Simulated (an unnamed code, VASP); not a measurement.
## TaWC2 in VASP and in the unnamed code

```
CELL_PARAMETERS angstrom
1.56131 0.90142 5.06738
-1.56131 0.90142 5.06738
0.00000 -1.80284 5.06738
ATOMIC_POSITIONS crystal
W 0.00000 0.00000 0.00000
Ta 0.50000 0.50000 0.50000
C 0.25093 0.25093 0.25093
C 0.74907 0.74907 0.74907
```

Alike in both runs: task single point; functional PBE; k mesh 10 × 10 × 10; occupations fermi-dirac, width 0.05 eV; no spin polarisation.

```csv
,VASP,unnamed code
version,VASP 6.6.1,unnamed code
potentials or method,"VASP PAW PBE potentials, release 64 (W_sv, Ta_pv, C)",unnamed-code PAW
plane-wave cutoff (eV),520,420
valence electrons in the cell,33,35
```

The unnamed code gave:

* gap on the k mesh at the Fermi level (eV): none
* pressure (GPa): 4.5
* traceless stress, the component that is largest in VASP (GPa): 0.05
* rms of the force components (eV/Å): 0.025

Question: What did VASP give for the same quantities?

Answer: gap on the k mesh at the Fermi level (eV): none; pressure (GPa): 5.3; traceless stress, the component that is largest in VASP (GPa): 0.08; rms of the force components (eV/Å): 0.029.

Atom by atom the forces differ by 0.004 eV/Å (rms over components). A gap of «none» marks a metal or a gap that the smearing closes. VASP's potentials hold 33 valence electrons a cell and the unnamed code's 35, so a difference there can come from the potentials and not from the codes.

Neither program's run includes spin-orbit coupling.

Time and hardware:

- unnamed code: 2.5 s of wall time on 2 threads of an Arm Neoverse V2, started by `dft run input.yaml --threads 2 --pin off --max-ram 5632MiB --backend cpu --events-out ev --progress --plain --runs-dir out`.

Each time is that of a single run on a host shared with other jobs, which can slow it. A time includes anything else that the run computed. The unnamed code was a development build. These times show the scale of the cost.
